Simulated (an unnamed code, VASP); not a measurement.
SiBr5 in VASP and in the unnamed code

```
Si Br
1.0
     0.00000    5.51885    5.51885
     5.51885    0.00000    5.51885
     5.51885    5.51885    0.00000
Si Br
1 5
Direct
  0.25000 0.25000 0.25000
  0.75000 0.75000 0.75000
  0.13439 0.59683 0.13439
  0.13439 0.13439 0.13439
  0.59683 0.13439 0.13439
  0.13439 0.13439 0.59683
```

Alike in both runs: functional PBE; k mesh 6 × 6 × 6; occupations gaussian, width 0.1 eV; no spin polarisation.

The unnamed code relaxed the structure, and its values are those at the end. VASP's run is a single point on that final structure, the one shown.

|  | VASP | unnamed code |
| --- | --- | --- |
| version | VASP 6.6.1 | unnamed code |
| potentials or method | VASP PAW PBE potentials, release 64 (Si, Br) | scalar-relativistic, plane waves, PAW |
| plane-wave cutoff (eV) | 520 | 420 |
| valence electrons in the cell | 39 | 39 |

|  | VASP | unnamed code | unnamed code less VASP |
| --- | --- | --- | --- |
| pressure (GPa) | 0.0 | 0.0 | 0.00 |

Run times:

- unnamed code: 162 s of wall time on 1 thread of an Intel Xeon at 2.5 GHz (Skylake/Cascade Lake), started by `dft run input.yaml --threads 1 --pin off --max-ram 2560MiB --backend cpu --events-out ev --progress --plain --runs-dir out`.

Each time is that of a single run on a host shared with other jobs, which can slow it. The unnamed code's time covers its whole relaxation, of 6 steps. The unnamed code was a development build.
